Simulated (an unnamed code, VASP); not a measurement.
**ZnS: VASP beside the unnamed code**

File POSCAR:

```
ZnS
1.0
    3.8083864859      0.0000000000      0.0000000000
   -1.9041932429      3.2981594442      0.0000000000
    0.0000000000      0.0000000000     24.8909590100
Zn S
8 8
Direct
    0.3333333300      0.6666666700      0.7499129200
    0.3333333300      0.6666666700      0.1247858200
    0.0000000000      0.0000000000      0.0000428700
    0.6666666700      0.3333333300      0.8753247300
    0.6666666700      0.3333333300      0.2499129200
    0.3333333300      0.6666666700      0.3753247300
    0.0000000000      0.0000000000      0.5000428700
    0.6666666700      0.3333333300      0.6247858200
    0.0000000000      0.0000000000      0.5937127400
    0.6666666700      0.3333333300      0.9689881200
    0.3333333300      0.6666666700      0.2185024700
    0.6666666700      0.3333333300      0.3439283300
    0.3333333300      0.6666666700      0.8439283300
    0.3333333300      0.6666666700      0.4689881200
    0.6666666700      0.3333333300      0.7185024700
    0.0000000000      0.0000000000      0.0937127400
```

Contents of INCAR.step1:

```
SYSTEM = ZnS
ALGO = Normal
EDIFF = 1E-4
ENCUT = 600
GGA = PE
ISMEAR = 0
KPAR = 4
LASPH = .True.
LCHARG = .False.
LREAL = Auto
LWAVE = .True.
NELM = 80
PREC = Accurate
SIGMA = 0.02
```

Contents of INCAR.step2:

```
SYSTEM = ZnS
ALGO = Normal
EDIFF = 1E-6
EDIFFG = -0.01
ENCUT = 600
IBRION = 2
ISIF = 3
ISMEAR = 0
ISTART = 1
KPAR = 4
LASPH = .True.
LCHARG = .False.
LMIXTAU = .True.
LREAL = Auto
LWAVE = .False.
METAGGA = R2SCAN
NELM = 80
NSW = 100
PREC = Accurate
SIGMA = 0.02
```

The input KPOINTS:

```
k-points
0
Gamma
  6 6 1
  0 0 0
```

Input for the unnamed code:

```yaml
crystal:
  lattice:
    - [3.8083864859, 0.0, 0.0]
    - [-1.9041932429, 3.2981594442, 0.0]
    - [0.0, 0.0, 24.89095901]
  atoms:
    - { symbol: Zn, position: [0.33333333, 0.66666667, 0.74991292] }
    - { symbol: Zn, position: [0.33333333, 0.66666667, 0.12478582] }
    - { symbol: Zn, position: [0.0, 0.0, 4.287e-05] }
    - { symbol: Zn, position: [0.66666667, 0.33333333, 0.87532473] }
    - { symbol: Zn, position: [0.66666667, 0.33333333, 0.24991292] }
    - { symbol: Zn, position: [0.33333333, 0.66666667, 0.37532473] }
    - { symbol: Zn, position: [0.0, 0.0, 0.50004287] }
    - { symbol: Zn, position: [0.66666667, 0.33333333, 0.62478582] }
    - { symbol: S, position: [0.0, 0.0, 0.59371274] }
    - { symbol: S, position: [0.66666667, 0.33333333, 0.96898812] }
    - { symbol: S, position: [0.33333333, 0.66666667, 0.21850247] }
    - { symbol: S, position: [0.66666667, 0.33333333, 0.34392833] }
    - { symbol: S, position: [0.33333333, 0.66666667, 0.84392833] }
    - { symbol: S, position: [0.33333333, 0.66666667, 0.46898812] }
    - { symbol: S, position: [0.66666667, 0.33333333, 0.71850247] }
    - { symbol: S, position: [0.0, 0.0, 0.09371274] }
basis:
  ecutwfc: 500
kpoints:
  mp_grid: { grid: [6, 6, 1] }
hamiltonian:
  xc: r2scan
scf:
  occupations: { method: gaussian, width: 0.02 }
output:
  forces: true
  stress: true
  eigenvalues: true
relax:
  adjacent_minimum: "off"
  f_tol: 0.01
  max_steps: 80
  cell: { stress_tol: 0.05 }
```

Alike in both runs: task relaxation of cell and atoms; functional r2SCAN; k mesh 6 × 6 × 1; occupations gaussian, width 0.02 eV; no spin polarisation.

|  | VASP | unnamed code |
| --- | --- | --- |
| version | VASP 6.6.1 | unnamed code |
| potentials or method | VASP PAW PBE potentials, release 64 (Zn, S) | scalar-relativistic, plane waves, PAW |
| plane-wave cutoff (eV) | 600 | 500 |
| valence electrons in the cell | 144 | 144 |

|  | VASP | unnamed code | unnamed code less VASP |
| --- | --- | --- | --- |
| gap on the k mesh at the Fermi level, each at its own relaxed structure (eV) | 2.73 | 2.72 | -0.009 |
| relaxed volume (Å³/atom) | 19.57 | 19.57 | -0.003 |
| relaxed length of the cell vector where the two differ most in proportion (Å) | 24.914 | 24.910 | -0.0036 |

VASP's potentials were made for PBE, not for r2SCAN.

Cost of the runs:

|  | VASP | unnamed code |
| --- | --- | --- |
| wall time | not given | 23 s |
| run on | 4 cores (one MPI rank each) | 4 threads |
| processor | virtual AMD Turin | Intel Xeon 6975P-C (Granite Rapids) |
| launch command | `mpirun -np 4 vasp_std > vasp.out` | `dft run input.yaml --threads 4 --pin off --max-ram 10240MiB --backend cpu --events-out ev --progress --plain --runs-dir out` |

Each run was timed once on a shared host, so it is rough. The unnamed code's time covers its whole relaxation, of 4 steps. The unnamed code was a development build. These times show the scale of the cost.
